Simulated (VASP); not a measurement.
# Pt (Fm-3m) in VASP: single point with PBE

Aim: the single point of Pt with PBE.

All numbers are computed with VASP 6.6.1; they aren't measurements. Logs are shortened: lines on timing, memory, paths and dates and some standing lists are left out, and cuts for length are marked.

### 1 The cell of the first run

It takes space group Fm-3m (No. 225, cubic). Conventional cell: a = 3.512 Å, b = 3.512 Å, c = 3.512 Å, α = 90.00°, β = 90.00°, γ = 90.00°. Pt (site symmetry m-3m) has 12 Pt at 2.48 Å within 3.3 Å.

### 2 Single point, PBE

INCAR reads:

```
SYSTEM = Pt
ALGO = Normal ; EDIFF = 1E-6
ENCUT = 500 ; GGA = PE
GGA_COMPAT = .FALSE. ; ISIF = 2
ISMEAR = 0 ; LASPH = .TRUE.
LCHARG = .FALSE. ; LREAL = .FALSE.
LWAVE = .FALSE. ; NBANDS = 11
NELM = 120 ; PREC = Accurate
SIGMA = 0.3
```

KPOINTS reads:

```
k-points
0
G
  20 20 20
  0 0 0
```

POSCAR reads:

```
Pt
1.0
    0.0000000000      1.7559542698      1.7559542698
    1.7559542698      0.0000000000      1.7559542698
    1.7559542698      1.7559542698      0.0000000000
Pt
1
Direct
    0.0000000000      0.0000000000      0.0000000000
```

Potentials or basis: VASP PAW PBE potentials, release 64 (Pt).

Launch:

```bash
> cat potpaw_PBE.64/Pt/POTCAR > POTCAR
> mpirun -np 1 vasp_std > vasp.out
```

OUTCAR:

```text
SYSTEM = Pt
   EDIFF = 1E-6
   ENCUT = 500
   GGA = PE
   ISIF = 2
   ISMEAR = 0
   LASPH = .TRUE.
   LREAL = .FALSE.
   NELM = 120
   PREC = Accurate

 ion  position               nearest neighbor table
   1  0.000  0.000  0.000-

  LATTYP: Found a face centered cubic cell.
 ALAT       =     3.5119085396

  Lattice vectors:

 A1 = (   0.0000000000,   1.7559542698,   1.7559542698)
 A2 = (   1.7559542698,   0.0000000000,   1.7559542698)
 A3 = (   1.7559542698,   1.7559542698,   0.0000000000)

Analysis of symmetry for initial positions (statically):
=====================================================================
 Subroutine PRICEL returns:
 Original cell was already a primitive cell.

 Routine SETGRP: Setting up the symmetry group for a
 face centered cubic supercell.

 Subroutine GETGRP returns: Found 48 space group operations
 (whereof 48 operations were pure point group operations)
 out of a pool of 48 trial point group operations.

The static configuration has the point symmetry O_h .

Analysis of symmetry for dynamics (positions and initial velocities):
=====================================================================
 Subroutine PRICEL returns:
 Original cell was already a primitive cell.

 Routine SETGRP: Setting up the symmetry group for a
 face centered cubic supercell.

 Subroutine GETGRP returns: Found 48 space group operations
 (whereof 48 operations were pure point group operations)
 out of a pool of 48 trial point group operations.

The dynamic configuration has the point symmetry O_h .

 Subroutine INISYM returns: Found 48 space group operations
 (whereof 48 operations are pure point group operations),
 and found     1 'primitive' translations

----------------------------------------------------------------------------------------

                                     Primitive cell

  volume of cell :      10.8285

  direct lattice vectors                    reciprocal lattice vectors
     0.000000000  1.755954270  1.755954270    -0.284745456  0.284745456  0.284745456
     1.755954270  0.000000000  1.755954270     0.284745456 -0.284745456  0.284745456
     1.755954270  1.755954270  0.000000000     0.284745456  0.284745456 -0.284745456

  length of vectors
     2.483294343  2.483294343  2.483294343     0.493193598  0.493193598  0.493193598

  position of ions in fractional coordinates (direct lattice)
     0.000000000  0.000000000  0.000000000

  ion indices of the primitive-cell ions
   primitive index   ion index
                 1           1

----------------------------------------------------------------------------------------

 KPOINTS: k-points

Automatic generation of k-mesh.
 Grid dimensions read from file:
 generate k-points for:   20   20   20

 Generating k-lattice:

  Cartesian coordinates                     Fractional coordinates (reciprocal lattice)
    -0.014237273  0.014237273  0.014237273     0.050000000  0.000000000  0.000000000
     0.014237273 -0.014237273  0.014237273     0.000000000  0.050000000  0.000000000
     0.014237273  0.014237273 -0.014237273     0.000000000  0.000000000  0.050000000

  Length of vectors
     0.024659680  0.024659680  0.024659680

  Shift w.r.t. Gamma in fractional coordinates (k-lattice)
     0.000000000  0.000000000  0.000000000

 Subroutine IBZKPT returns following result:
 ===========================================

 Found    256 irreducible k-points:

 Following reciprocal coordinates:
            Coordinates               Weight
  0.000000  0.000000  0.000000      1.000000
  0.050000  0.000000  0.000000      8.000000
  0.100000  0.000000  0.000000      8.000000
  0.150000  0.000000  0.000000      8.000000
  0.200000  0.000000  0.000000      8.000000
  0.250000  0.000000  0.000000      8.000000
[... 16 lines left out ...]
 -0.400000  0.050000  0.000000     24.000000
 -0.350000  0.050000  0.000000     24.000000
 [... further k-points ...]
   k-points           NKPTS =    256   k-points in BZ     NKDIM =    256   number of bands    NBANDS=     11
   number of dos      NEDOS =    301   number of ions     NIONS =      1
   total plane-waves  NPLWV =   5832
   dimension x,y,z NGX =    18 NGY =   18 NGZ =   18
   dimension x,y,z NGXF=    36 NGYF=   36 NGZF=   36
   ions per type =               1
   NGX,Y,Z   is equivalent  to a cutoff of  12.05, 12.05, 12.05 a.u.
   NGXF,Y,Z  is equivalent  to a cutoff of  24.10, 24.10, 24.10 a.u.
 SYSTEM =  Pt
   PREC   = accura    normal or accurate (medium, high low for compatibility)
   ISTART =      0    job   : 0-new  1-cont  2-samecut
   ICHARG =      2    charge: 1-file 2-atom 10-const
   ISPIN  =      1    spin polarized calculation?
   LNONCOLLINEAR =      F non collinear calculations
   LSORBIT =      F    spin-orbit coupling
   LASPH  =      T    aspherical Exc in radial PAW
   ENCUT  =  500.0 eV  36.75 Ry    6.06 a.u.   4.53  4.53  4.53*2*pi/ulx,y,z
   NELM   =    120;   NELMIN=  2; NELMDL= -5     # of ELM steps
   EDIFF  = 0.1E-05   stopping-criterion for ELM
   LREAL  =      F    real-space projection
   EDIFFG = 0.1E-04   stopping-criterion for IOM
   NSW    =      0    number of steps for IOM
   IBRION =     -1    ionic relax: 0-MD 1-quasi-New 2-CG
   NFREE  =      0    steps in history (QN), initial steepest desc. (CG)
   ISIF   =      2    stress and relaxation
   ISYM   =      2    0-nonsym 1-usesym 2-fastsym
   POTIM  = 0.5000    time-step for ionic-motion
   TEBEG  =    0.0;   TEEND  =   0.0 temperature during run
   PSTRESS=    0.0 pullay stress
   NELECT =      10.0000    total number of electrons
   NUPDOWN=      -1.0000    fix difference up-down
   EMIN   =  10.00;   EMAX   =-10.00  energy-range for DOS
   EFERMI =   0.00;   METHOD = LEGACY
   ISMEAR =     0;   SIGMA  =   0.30  broadening in eV -4-tet -1-fermi 0-gaus
   EFERMI_NEDOS =   21; number of points for ismear=-14 and -15
   IALGO  =     38    algorithm
   IMIX   =      4    mixing-type and parameters
     AMIX     =   0.40;   BMIX     =  1.00
     AMIX_MAG =   1.60;   BMIX_MAG =  1.00
  volume/ion in A,a.u.               =      10.83        73.07
  Fermi-wavevector in a.u.,A,eV,Ry     =   1.594232  3.012662 34.580254  2.541577
  Thomas-Fermi vector in A             =   2.692339
   LORBIT       =      0    0 simple, 1 ext, 2 COOP (PROOUT), +10 PAW based schemes
   GGA     = PE    functional components
   LHFCALC =     F    Hartree Fock is set to
   AEXX    =    0.0000 exact exchange contribution
   IVDW    =     0    specifies the selected vdW correction
   LEPSILON=     F    determine dielectric tensor
   LRPA    =     F    only Hartree local field effects (RPA)
 non-spin polarized calculation
 Gauss-broadening in eV      SIGMA  =   0.30
  energy-cutoff  :      500.00
  volume of cell :       10.83
 maximum number of plane-waves:       291
   NGX =  9   NGY =  9   NGZ =  9

 number of electron      10.0000000 magnetization

 Free energy of the ion-electron system (eV)
  ---------------------------------------------------
  ext. energy  EPLUGINS =         0.00000000
  ---------------------------------------------------
  free energy    TOTEN  =        -3.64324793 eV

  energy without entropy =       -3.59928460  energy(sigma->0) =       -3.62126627

 E-fermi :  18.9744     XC(G=0): -15.5481

 val. band max:       18.9742373118   @ k =   0.4500   0.4500   0.0000
 cond. band min:      18.9826313332   @ k =  -0.4000   0.3500   0.1000
 fundamental gap:      0.0083940214
 Fermi energy:        18.9744062055

 k-point     1 :       0.0000    0.0000    0.0000
  band No.  band energies     occupation
      1       4.4455      2.00000
      2      12.5020      2.00000
      3      12.5020      2.00000
      4      12.5020      2.00000
      5      16.1850      2.00000
      6      16.1850      2.00000
      7      31.7871      0.00000
      8      38.7898      0.00000
      9      38.7898      0.00000
     10      38.7898      0.00000
     11      45.4709      0.00000

 k-point     2 :       0.0500    0.0000    0.0000
  band No.  band energies     occupation
      1       4.5901      2.00000
      2      12.4173      2.00000
      3      12.5670      2.00000
      4      12.5670      2.00000
      5      16.1351      2.00000
      6      16.1351      2.00000
      7      32.0554      0.00000
      8      38.1810      0.00000
      9      39.0458      0.00000
     10      39.0458      0.00000
     11      46.2728      0.00000

 k-point     3 :       0.1000    0.0000    0.0000
  band No.  band energies     occupation
      1       5.0077      2.00000
      2      12.1985      2.00000
      3      12.7425      2.00000
      4      12.7425      2.00000
      5      16.0163      2.00000
      6      16.0163      2.00000
      7      32.8042      0.00000
      8      36.8975      0.00000
      9      39.7968      0.00000
     10      39.7968      0.00000
     11      48.0465      0.00000

 k-point     4 :       0.1500    0.0000    0.0000
  band No.  band energies     occupation
      1       5.6437      2.00000
      2      11.9452      2.00000
      3      12.9615      2.00000
      4      12.9615      2.00000
      5      15.9235      2.00000
      6      15.9235      2.00000
      7      33.7626      0.00000
      8      35.6603      0.00000
      9      40.9964      0.00000
     10      40.9964      0.00000
     11      48.9539      0.00000
[... 239 lines left out ...]
 k-point    22 :      -0.4500    0.0500    0.0000
  band No.  band energies     occupation
      1       7.4590      2.00000
      2      12.2311      2.00000
      3      12.4388      2.00000
      4      16.3041      2.00000
      5      18.8582      1.41603
      6      19.8003      0.00010
      7      28.1511      0.00000
      8      31.9362      0.00000
      9      39.6212      0.00000
     10      40.1508      0.00000
     11      50.1860      0.00000

 k-point    23 :      -0.4000    0.0500    0.0000
  band No.  band energies     occupation
      1       7.5194      2.00000
      2      12.3551      2.00000
      3      12.5259      2.00000
      4      15.4324      2.00000
      5      18.2955      1.99863
      6      19.3712      0.06140
      7      29.1083      0.00000
      8      32.6619      0.00000
      9      40.1985      0.00000
     10      41.3322      0.00000
     11      49.6507      0.00000

 k-point    24 :      -0.3500    0.0500    0.0000
  band No.  band energies     occupation
      1       7.5883      2.00000
      2      12.5498      2.00000
      3      12.6929      2.00000
      4      14.1694      2.00000
      5      17.5426      2.00000
      6      18.6931      1.81524
      7      30.2252      0.00000
      8      34.0710      0.00000
      9      41.4005      0.00000
     10      43.1189      0.00000
     11      47.3622      0.00000

 [... further k-points ...]

------------------------ aborting loop because EDIFF is reached ----------------------------------------

  FORCE on cell =-STRESS in cart. coord.  units (eV):
  Direction    XX          YY          ZZ          XY          YZ          ZX
  --------------------------------------------------------------------------------------
  -------------------------------------------------------------------------------------
  Total       16.3575885     16.3575885     16.3575885      0.0000000      0.0000000      0.0000000
  in kB     2420.2501747   2420.2501747   2420.2501747      0.0000000      0.0000000      0.0000000
  external PRESSURE =    2420.2501747 kB  Pullay stress =       0.0000000 kB

 VOLUME and BASIS-vectors are now :
 -----------------------------------------------------------------------------
  energy-cutoff  :      500.00
  volume of cell :       10.83
      direct lattice vectors                 reciprocal lattice vectors
     0.000000000  1.755954270  1.755954270    -0.284745456  0.284745456  0.284745456
     1.755954270  0.000000000  1.755954270     0.284745456 -0.284745456  0.284745456
     1.755954270  1.755954270  0.000000000     0.284745456  0.284745456 -0.284745456

 POSITION                                       TOTAL-FORCE (eV/Angst)
 -----------------------------------------------------------------------------------
      0.00000      0.00000      0.00000         0.000000     -0.000000     -0.000000
 -----------------------------------------------------------------------------------
    total drift:                                0.000000     -0.000000     -0.000000

  FREE ENERGIE OF THE ION-ELECTRON SYSTEM (eV)
  ---------------------------------------------------
  free  energy   TOTEN  =        -3.6432479343 eV

  energy  without entropy=       -3.5992846002  energy(sigma->0) =       -3.62126627
```

Run time: 22 s. Hardware: 1 thread of Intel Xeon 8481C, shared host; peak memory 0.15 GiB.

What came out:

- Free energy: -3.6432 eV
- Pressure: 242.0 GPa
- Band gap on the k mesh: zero (bands 5 and 6 overlap by 4.01 eV)

Caveat: the cell stands under pressure; so wide a smearing shifts energies and pressures; spin-orbit coupling is left out, which moves the levels of the heavy elements.
